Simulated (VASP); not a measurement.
# Na4AgS3 (P6mm) in VASP: single point with PBE

Aim: the single point of Na4AgS3 with PBE.

All numbers are computed with VASP 6.6.1; they aren't measurements. Logs are shortened: lines on timing, memory, paths and dates and some standing lists are left out, and cuts for length are marked.

## 1. The cell of the first run

The structure is hexagonal, space group P6mm (No. 183). The conventional cell has a = 6.244 Å, b = 6.244 Å, c = 5.476 Å, α = 90.00°, β = 90.00°, γ = 120.00°. Na (site symmetry 6mm) has 2 Ag at 2.72 to 2.76 Å and 6 S at 3.14 Å within 3.6 Å. Na (site symmetry 2mm) has 2 S at 2.73 to 2.75 Å and 4 Na at 3.12 Å and 2 Ag at 3.14 Å within 3.6 Å. Within 3.6 Å of Ag (site symmetry 6mm) lie 8 Na at 2.72 to 3.14 Å. S (site symmetry 2mm) has 4 Na at 2.73 to 3.14 Å and 4 S at 3.12 Å within 3.6 Å.

The cell was generated, and may not be a known phase.

## 2. Single point, PBE

File INCAR:

```
SYSTEM = Na4AgS3
PREC = Accurate
ENCUT = 500
EDIFF = 1E-6
ISMEAR = 0
SIGMA = 0.15
LREAL = .FALSE.
LASPH = .TRUE.
NELM = 120
ALGO = Normal
ISIF = 2
LWAVE = .FALSE.
LCHARG = .FALSE.
GGA = PE
NBANDS = 38
GGA_COMPAT = .FALSE.
```

File KPOINTS:

```
regular mesh
0
G
  3 3 2
  0 0 0
```

File POSCAR:

```
Na4AgS3
1.0
    6.2442389389      0.0000000000      0.0000000000
   -3.1221194695      5.4076695484      0.0000000000
    0.0000000000      0.0000000000      5.4757564111
Na Ag S
4 1 3
Direct
    0.0000000000      0.0000000000      0.3795903234
    0.5000000000      0.0000000000      0.9400793852
    0.0000000000      0.5000000000      0.9400793852
    0.5000000000      0.5000000000      0.9400793852
    0.0000000000      0.0000000000      0.8759080633
    0.5000000000      0.0000000000      0.4385238126
    0.0000000000      0.5000000000      0.4385238126
    0.5000000000      0.5000000000      0.4385238126
```

Potentials or basis: VASP PAW PBE potentials, release 64 (Na_pv, Ag, S).

On the command line:

```bash
$ cat potpaw_PBE.64/Na_pv/POTCAR potpaw_PBE.64/Ag/POTCAR potpaw_PBE.64/S/POTCAR > POTCAR
$ mpirun -np 1 vasp_std > vasp.out
```

OUTCAR:

```text
SYSTEM = Na4AgS3
   PREC = Accurate
   ENCUT = 500
   EDIFF = 1E-6
   ISMEAR = 0
   LREAL = .FALSE.
   LASPH = .TRUE.
   NELM = 120
   ISIF = 2
   GGA = PE

 ion  position               nearest neighbor table
   1  0.000  0.000  0.380-   5 2.72   5 2.76
   2  0.500  0.000  0.940-   6 2.73   6 2.75   5 3.14   5 3.14
   3  0.000  0.500  0.940-   7 2.73   7 2.75   5 3.14   5 3.14
   4  0.500  0.500  0.940-   8 2.73   8 2.75   5 3.14   5 3.14
   5  0.000  0.000  0.876-   1 2.72   1 2.76   4 3.14   4 3.14   2 3.14   2 3.14   3 3.14   3 3.14

   6  0.500  0.000  0.439-   2 2.73   2 2.75
   7  0.000  0.500  0.439-   3 2.73   3 2.75
   8  0.500  0.500  0.439-   4 2.73   4 2.75

  LATTYP: Found a hexagonal cell.
 ALAT       =     6.2442389389
 C/A-ratio  =     0.8769293527

  Lattice vectors:

 A1 = (   6.2442389389,   0.0000000000,   0.0000000000)
 A2 = (  -3.1221194695,   5.4076695484,   0.0000000000)
 A3 = (   0.0000000000,   0.0000000000,   5.4757564111)

Analysis of symmetry for initial positions (statically):
=====================================================================
 Subroutine PRICEL returns:
 Original cell was already a primitive cell.

 Routine SETGRP: Setting up the symmetry group for a
 hexagonal supercell.

 Subroutine GETGRP returns: Found 12 space group operations
 (whereof 12 operations were pure point group operations)
 out of a pool of 24 trial point group operations.

The static configuration has the point symmetry C_6v.

Analysis of symmetry for dynamics (positions and initial velocities):
=====================================================================
 Subroutine PRICEL returns:
 Original cell was already a primitive cell.

 Routine SETGRP: Setting up the symmetry group for a
 hexagonal supercell.

 Subroutine GETGRP returns: Found 12 space group operations
 (whereof 12 operations were pure point group operations)
 out of a pool of 24 trial point group operations.

The dynamic configuration has the point symmetry C_6v.

 Subroutine INISYM returns: Found 12 space group operations
 (whereof 12 operations are pure point group operations),
 and found     1 'primitive' translations

----------------------------------------------------------------------------------------

                                     Primitive cell

  volume of cell :     184.8987

  direct lattice vectors                    reciprocal lattice vectors
     6.244238939  0.000000000  0.000000000     0.160147619  0.092461271  0.000000000
    -3.122119469  5.407669548  0.000000000     0.000000000  0.184922542  0.000000000
     0.000000000  0.000000000  5.475756411     0.000000000  0.000000000  0.182623171

  length of vectors
     6.244238939  6.244238939  5.475756411     0.184922542  0.184922542  0.182623171

  position of ions in fractional coordinates (direct lattice)
     0.000000000  0.000000000  0.379590323
     0.500000000  0.000000000  0.940079385
     0.000000000  0.500000000  0.940079385
     0.500000000  0.500000000  0.940079385
     0.000000000  0.000000000  0.875908063
     0.500000000  0.000000000  0.438523813
     0.000000000  0.500000000  0.438523813
     0.500000000  0.500000000  0.438523813

  ion indices of the primitive-cell ions
   primitive index   ion index
                 1           1
                 2           2
                 3           3
                 4           4
                 5           5
                 6           6
                 7           7
                 8           8

----------------------------------------------------------------------------------------

 KPOINTS: regular mesh

Automatic generation of k-mesh.
 Grid dimensions read from file:
 generate k-points for:    3    3    2

 Generating k-lattice:

  Cartesian coordinates                     Fractional coordinates (reciprocal lattice)
     0.053382540  0.030820424  0.000000000     0.333333333  0.000000000  0.000000000
     0.000000000  0.061640847  0.000000000     0.000000000  0.333333333  0.000000000
     0.000000000  0.000000000  0.091311586     0.000000000  0.000000000  0.500000000

  Length of vectors
     0.061640847  0.061640847  0.091311586

  Shift w.r.t. Gamma in fractional coordinates (k-lattice)
     0.000000000  0.000000000  0.000000000

 Subroutine IBZKPT returns following result:
 ===========================================

 Found      6 irreducible k-points:

 Following reciprocal coordinates:
            Coordinates               Weight
  0.000000  0.000000  0.000000      1.000000
  0.333333 -0.000000  0.000000      6.000000
  0.333333  0.333333  0.000000      2.000000
  0.000000  0.000000  0.500000      1.000000
  0.333333 -0.000000  0.500000      6.000000
  0.333333  0.333333  0.500000      2.000000
   k-points           NKPTS =      6   k-points in BZ     NKDIM =      6   number of bands    NBANDS=     38
   number of dos      NEDOS =    301   number of ions     NIONS =      8
   total plane-waves  NPLWV =  92160
   dimension x,y,z NGX =    48 NGY =   48 NGZ =   40
   dimension x,y,z NGXF=    96 NGYF=   96 NGZF=   80
   ions per type =               4   1   3
   NGX,Y,Z   is equivalent  to a cutoff of  12.78, 12.78, 12.14 a.u.
   NGXF,Y,Z  is equivalent  to a cutoff of  25.56, 25.56, 24.29 a.u.
 SYSTEM =  Na4AgS3
   PREC   = accura    normal or accurate (medium, high low for compatibility)
   ISTART =      0    job   : 0-new  1-cont  2-samecut
   ICHARG =      2    charge: 1-file 2-atom 10-const
   ISPIN  =      1    spin polarized calculation?
   LNONCOLLINEAR =      F non collinear calculations
   LSORBIT =      F    spin-orbit coupling
   LASPH  =      T    aspherical Exc in radial PAW
   ENCUT  =  500.0 eV  36.75 Ry    6.06 a.u.  11.38 11.38  9.98*2*pi/ulx,y,z
   NELM   =    120;   NELMIN=  2; NELMDL= -5     # of ELM steps
   EDIFF  = 0.1E-05   stopping-criterion for ELM
   LREAL  =      F    real-space projection
   EDIFFG = 0.1E-04   stopping-criterion for IOM
   NSW    =      0    number of steps for IOM
   IBRION =     -1    ionic relax: 0-MD 1-quasi-New 2-CG
   NFREE  =      0    steps in history (QN), initial steepest desc. (CG)
   ISIF   =      2    stress and relaxation
   ISYM   =      2    0-nonsym 1-usesym 2-fastsym
   POTIM  = 0.5000    time-step for ionic-motion
   TEBEG  =    0.0;   TEEND  =   0.0 temperature during run
   PSTRESS=    0.0 pullay stress
   NELECT =      57.0000    total number of electrons
   NUPDOWN=      -1.0000    fix difference up-down
   EMIN   =  10.00;   EMAX   =-10.00  energy-range for DOS
   EFERMI =   0.00;   METHOD = LEGACY
   ISMEAR =     0;   SIGMA  =   0.15  broadening in eV -4-tet -1-fermi 0-gaus
   EFERMI_NEDOS =   21; number of points for ismear=-14 and -15
   IALGO  =     38    algorithm
   IMIX   =      4    mixing-type and parameters
     AMIX     =   0.40;   BMIX     =  1.00
     AMIX_MAG =   1.60;   BMIX_MAG =  1.00
  volume/ion in A,a.u.               =      23.11       155.97
  Fermi-wavevector in a.u.,A,eV,Ry     =   1.105915  2.089877 16.640586  1.223049
  Thomas-Fermi vector in A             =   2.242409
   LORBIT       =      0    0 simple, 1 ext, 2 COOP (PROOUT), +10 PAW based schemes
   GGA     = PE    functional components
   LHFCALC =     F    Hartree Fock is set to
   AEXX    =    0.0000 exact exchange contribution
   IVDW    =     0    specifies the selected vdW correction
   LEPSILON=     F    determine dielectric tensor
   LRPA    =     F    only Hartree local field effects (RPA)
 non-spin polarized calculation
 Gauss-broadening in eV      SIGMA  =   0.15
  energy-cutoff  :      500.00
  volume of cell :      184.90
 maximum number of plane-waves:      4724
 NGX is ok and might be reduce to    48

 number of electron      57.0000009 magnetization

 Free energy of the ion-electron system (eV)
  ---------------------------------------------------
  ext. energy  EPLUGINS =         0.00000000
  ---------------------------------------------------
  free energy    TOTEN  =       -21.02182561 eV

  energy without entropy =      -20.98172321  energy(sigma->0) =      -21.00177441

 E-fermi :   2.0771     XC(G=0):  -8.5215

 val. band max:        1.9189595426   @ k =   0.3333  -0.0000   0.5000
 cond. band min:       2.1401772565   @ k =   0.3333  -0.0000   0.0000
 fundamental gap:      0.2212177140
 Fermi energy:         2.0771025337

 k-point     1 :       0.0000    0.0000    0.0000
  band No.  band energies     occupation
      1     -22.2540      2.00000
      2     -22.1503      2.00000
      3     -22.1503      2.00000
      4     -22.0659      2.00000
      5     -22.0658      2.00000
      6     -22.0308      2.00000
[... 30 lines left out ...]
     37       7.6759      0.00000
     38       7.6759      0.00000

 k-point     2 :       0.3333   -0.0000    0.0000
  band No.  band energies     occupation
      1     -22.2294      2.00000
      2     -22.1641      2.00000
      3     -22.1407      2.00000
      4     -22.0777      2.00000
      5     -22.0661      2.00000
      6     -22.0405      2.00000
[... 30 lines left out ...]
     37       8.9936      0.00000
     38       9.2586      0.00000

 k-point     3 :       0.3333    0.3333    0.0000
  band No.  band energies     occupation
      1     -22.1958      2.00000
      2     -22.1958      2.00000
      3     -22.1325      2.00000
      4     -22.0845      2.00000
      5     -22.0553      2.00000
      6     -22.0553      2.00000
[... 30 lines left out ...]
     37       9.2130      0.00000
     38       9.2130      0.00000

 k-point     4 :       0.0000    0.0000    0.5000
  band No.  band energies     occupation
      1     -22.2539      2.00000
      2     -22.1503      2.00000
      3     -22.1503      2.00000
      4     -22.0658      2.00000
      5     -22.0658      2.00000
      6     -22.0308      2.00000
[... 30 lines left out ...]
     37       9.2569      0.00000
     38       9.2569      0.00000

 k-point     5 :       0.3333   -0.0000    0.5000
  band No.  band energies     occupation
      1     -22.2294      2.00000
      2     -22.1641      2.00000
      3     -22.1406      2.00000
      4     -22.0776      2.00000
      5     -22.0660      2.00000
      6     -22.0405      2.00000
[... 30 lines left out ...]
     37       9.0709      0.00000
     38       9.1900      0.00000

 k-point     6 :       0.3333    0.3333    0.5000
  band No.  band energies     occupation
      1     -22.1957      2.00000
      2     -22.1957      2.00000
      3     -22.1325      2.00000
      4     -22.0845      2.00000
      5     -22.0553      2.00000
      6     -22.0553      2.00000
[... 30 lines left out ...]
     37       8.5974      0.00000
     38      10.1059      0.00000

------------------------ aborting loop because EDIFF is reached ----------------------------------------

  FORCE on cell =-STRESS in cart. coord.  units (eV):
  Direction    XX          YY          ZZ          XY          YZ          ZX
  --------------------------------------------------------------------------------------
  -------------------------------------------------------------------------------------
  Total       -0.0621860     -0.0621860     -0.8051533      0.0000000     -0.0000000      0.0000000
  in kB       -0.5388522     -0.5388522     -6.9767857      0.0000000     -0.0000000      0.0000000
  external PRESSURE =      -2.6848300 kB  Pullay stress =       0.0000000 kB

 VOLUME and BASIS-vectors are now :
 -----------------------------------------------------------------------------
  energy-cutoff  :      500.00
  volume of cell :      184.90
      direct lattice vectors                 reciprocal lattice vectors
     6.244238939  0.000000000  0.000000000     0.160147619  0.092461271  0.000000000
    -3.122119469  5.407669548  0.000000000     0.000000000  0.184922542  0.000000000
     0.000000000  0.000000000  5.475756411     0.000000000  0.000000000  0.182623171

 POSITION                                       TOTAL-FORCE (eV/Angst)
 -----------------------------------------------------------------------------------
      0.00000      0.00000      2.07854         0.000000      0.000000      0.065594
      3.12212      0.00000      5.14765        -0.000000     -0.000000     -0.025130
     -1.56106      2.70383      5.14765         0.000000     -0.000000     -0.025130
      1.56106      2.70383      5.14765        -0.000000      0.000000     -0.025130
      0.00000      0.00000      4.79626        -0.000000      0.000000     -0.013575
      3.12212      0.00000      2.40125        -0.000000      0.000000      0.007790
     -1.56106      2.70383      2.40125         0.000000     -0.000000      0.007790
      1.56106      2.70383      2.40125        -0.000000     -0.000000      0.007790
 -----------------------------------------------------------------------------------
    total drift:                               -0.000002     -0.000003     -0.001342

  FREE ENERGIE OF THE ION-ELECTRON SYSTEM (eV)
  ---------------------------------------------------
  free  energy   TOTEN  =       -21.0218256143 eV

  energy  without entropy=      -20.9817232124  energy(sigma->0) =      -21.00177441
```

Wall time 39 s (1 thread of Intel Xeon 8481C, shared host); peak memory 0.3 GiB.

Results:

| Item | Value |
| --- | --- |
| Free energy | -21.0218 eV |
| Pressure | -0.3 GPa |
| Largest force | 0.066 eV/Å |
| Band gap on the k mesh | zero (an odd number of electrons rules out a gap without spin polarisation) |

Forces on the atoms (eV/Å):
```
Na   0.000  0.000  0.066
Na   0.000  0.000 -0.025
Na   0.000  0.000 -0.025
Na   0.000  0.000 -0.025
Ag   0.000  0.000 -0.014
S    0.000  0.000  0.008
S    0.000  0.000  0.008
S    0.000  0.000  0.008
```

Stress tensor (GPa, compression positive):
```
-0.05  0.00  0.00
 0.00 -0.05  0.00
 0.00  0.00 -0.70
```

Levels at points of the mesh, in eV from the Fermi level:
| k point | band 26 | band 27 | band 28 | band 29 | band 30 | band 31 |
| --- | --- | --- | --- | --- | --- | --- |
| (0.00, 0.00, 0.00) | -1.01 | -1.01 | 0.78 | 1.45 | 1.45 | 2.57 |
| (0.00, 0.00, 0.50) | -1.26 | -0.18 | 0.78 | 1.46 | 1.46 | 2.10 |

Caveat: the k points lie up to 0.57 Å⁻¹ apart, too coarse for converged energies and pressures of a metal.

The gap in the log of VASP goes by the Fermi energy; the results here count the filled bands.